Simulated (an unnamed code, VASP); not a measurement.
Two plane-wave programs on Rb

```
Rb
1.0
    -2.86111    2.86111    2.86111
     2.86111   -2.86111    2.86111
     2.86111    2.86111   -2.86111
Rb
1
Direct
  0.00000 0.00000 0.00000
```

Alike in both runs: task single point; functional PBE; k mesh 16 × 16 × 16; occupations gaussian, width 0.1 eV; no spin polarisation.

```csv
,VASP,unnamed code
version,VASP 6.6.1,unnamed code
potentials or method,"VASP PAW PBE potentials, release 64 (Rb_sv)","scalar-relativistic, plane waves, PAW"
plane-wave cutoff (eV),520,420
valence electrons in the cell,9,9
```

```csv
,VASP,unnamed code,unnamed code less VASP
gap on the k mesh at the Fermi level (eV),none,none,-
pressure (GPa),-0.1,-0.1,0.00
```

A gap of «none» marks a metal or a gap that the smearing closes.

Cost of the runs:

|  | VASP | unnamed code |
| --- | --- | --- |
| wall time | not given | 6.2 s |
| run on | 1 core | 1 thread |
| processor | Intel Xeon 8259CL | Arm Neoverse V2 |
| launch command | `mpirun -np 1 vasp_std > vasp.out` | `dft run input.yaml --threads 1 --pin off --max-ram 3072MiB --backend cpu --events-out ev --progress --plain --runs-dir out` |

Each time is that of a single run on a shared host, so it is rough. A run may also have computed things that aren't shown. The unnamed code was a development build.
